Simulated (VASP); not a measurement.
Write the native input for VASP 6.6.1 that does the following.

```yaml
Task: single point
Functional: PBE
Potentials_or_basis: VASP PAW PBE potentials, release 64 (Sr_sv, B, Pd)
Cutoff: 500 eV
k_mesh: 4 × 4 × 5
Occupations: gaussian, width 0.2 eV
Spin: no spin polarisation
Dipole_correction: no
Further_INCAR_settings: ALGO = Normal; EDIFF = 1e-06; NBANDS = 28
```

The structure of SrB3Pd2 lies in POSCAR:

```
SrB3Pd2
1.0
    2.6488777723     -4.5883985768      0.0085406636
    2.6488777723      4.5883985768      0.0085406636
   -0.0102973142      0.0000000000      3.3264457057
Sr B Pd
1 3 2
Direct
    0.0000000000      0.0000000000      0.0000000000
    0.0000000000      0.5000000000      0.5000000000
    0.5000000000      0.0000000000      0.5000000000
    0.5000000000      0.5000000000      0.5000000000
    0.6666748900      0.3333251100      0.0000000000
    0.3333251100      0.6666748900      0.0000000000
```

The cell was generated, and may not be a known phase.

One way to write it, as run:

INCAR

```
ALGO     = Normal         # electronic algorithm
EDIFF    = 1E-6           # SCF threshold, eV
ENCUT    = 500            # plane-wave cutoff, eV
GGA      = PE             # functional
GGA_COMPAT= F            
ISIF     = 2              # what is computed and relaxed
ISMEAR   = 0              # smearing method
LASPH    = T              # aspherical terms in the spheres
LCHARG   = F              # write CHGCAR
LREAL    = F              # projectors in reciprocal space
LWAVE    = F              # write WAVECAR
NBANDS   = 28             # bands
NELM     = 120            # most SCF steps
PREC     = Accurate       # precision mode
SIGMA    = 0.2            # smearing width, eV
```

KPOINTS

```
k-points
0
Gamma
  4 4 5
```

Potentials or basis: VASP PAW PBE potentials, release 64 (Sr_sv, B, Pd).

The run is started by

```sh
$ cat potpaw_PBE.64/Sr_sv/POTCAR potpaw_PBE.64/B/POTCAR potpaw_PBE.64/Pd/POTCAR > POTCAR
$ mpirun -np 1 vasp_std > vasp.out
```

It gave:

- Pressure: 0.1 GPa
- Band gap on the k mesh: zero (an odd number of electrons rules out a gap without spin polarisation)

Caveat: the k points lie up to 0.38 Å⁻¹ apart, too coarse for converged energies and pressures of a metal; an odd number of electrons without spin polarisation forces a metal; a magnetic or distorted state may lie lower.

It took 44 s on 1 thread of Intel Xeon 8481C, with other jobs on the host, peak memory 0.22 GiB.
